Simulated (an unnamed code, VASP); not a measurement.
**One calculation of Hg, two programs**

```
CELL_PARAMETERS angstrom
1.74632 1.00824 2.14788
-1.74632 1.00824 2.14788
0.00000 -2.01648 2.14788
ATOMIC_POSITIONS crystal
Hg 0.00000 0.00000 0.00000
```

Alike in both runs: task single point; functional LDA; k mesh 11 × 11 × 11; occupations fermi-dirac, width 1 eV; no spin polarisation.

|  | VASP | unnamed code |
| --- | --- | --- |
| version | VASP 6.6.1 | unnamed code |
| potentials or method | VASP PAW LDA potentials, release 64 (Hg), cutoff 520 eV | plane waves (420 eV) with PAW, scalar-relativistic |
| valence electrons in the cell | 12 | 20 |

```tsv
	VASP	unnamed code	unnamed code less VASP
pressure (GPa)	2.4	1.6	-0.80
traceless stress, the component that is largest in VASP (GPa)	0.23	-0.10	-0.326
```

LDA's correlation is that of Perdew and Zunger in VASP and of Perdew and Wang (1992) in the unnamed code. VASP's potentials hold 12 valence electrons a cell and the unnamed code's 20, so a difference there can come from the potentials and not from the codes.

Spin-orbit coupling is off throughout.

Time and hardware:

- unnamed code: 1.6 s of wall time on 2 threads of an Arm Neoverse V2, started by `dft run input.yaml --threads 2 --pin off --max-ram 5120MiB --backend cpu --events-out ev --progress --plain --runs-dir out`.

Each time is that of a single run on a shared host, so it is rough. A run may also have computed things that aren't shown. The unnamed code was a development build. These times show the scale of the cost.
